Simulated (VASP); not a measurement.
Input of a VASP 6.6.1 run:

File INCAR:

```
SYSTEM = WSe3
PREC = Accurate
ENCUT = 600
EDIFF = 1E-7
ISMEAR = 0
SIGMA = 0.1
LREAL = .FALSE.
LASPH = .TRUE.
NELM = 60
ALGO = Normal
ISIF = 3
LWAVE = .FALSE.
LCHARG = .FALSE.
GGA = PE
IBRION = 2
NSW = 100
EDIFFG = -0.005
```

KPOINTS

```
Automatic mesh
0
G
  8 8 8
  0 0 0
```

POSCAR

```
WSe3
1.0
    4.9425027816      0.0000000000      0.0000000000
    0.0000000000      4.9425027816      0.0000000000
    0.0000000000      0.0000000000      4.9425027816
W Se
1 3
Direct
    0.0000000000      0.0000000000      0.0000000000
    0.0000000000      0.0000000000      0.5000000000
    0.0000000000      0.5000000000      0.0000000000
    0.5000000000      0.0000000000      0.0000000000
```

Potentials or basis: VASP PAW PBE potentials, release 64 (W_sv, Se).

Run with:

```sh
$ cat potpaw_PBE.64/W_sv/POTCAR potpaw_PBE.64/Se/POTCAR > POTCAR
$ mpirun -np 1 vasp_std > vasp.out
```

Problem. What does it give for the space group after relaxing (to 0.1 Å)?

Solution. Pm-3m (No. 221).

Problem. What does it give for the relaxed cell?

Solution. a = 4.945 Å, b = 4.945 Å, c = 4.945 Å, α = 90.00°, β = 90.00°, γ = 90.00°.

Problem. Estimate the relaxed volume.

Solution. 30.23 Å³/atom.

Problem. What does it give for the band gap on the k mesh?

Solution. Zero (bands 16 and 17 overlap by 1.20 eV).

Final structure:
```
W Se
1.0
     4.94486    0.00000    0.00000
     0.00000    4.94486    0.00000
     0.00000    0.00000    4.94486
W Se
1 3
Direct
  0.00000 0.00000 0.00000
  0.00000 0.00000 0.50000
  0.00000 0.50000 0.00000
  0.50000 0.00000 0.00000
```

Caveat: spin-orbit coupling is left out, which moves the levels of the heavy elements.

The PBE cell relaxation behind this (4 atoms in its input) took 82 s of wall time on one MPI rank of Intel Xeon 6975P-C (Granite Rapids). The host was shared with other jobs.
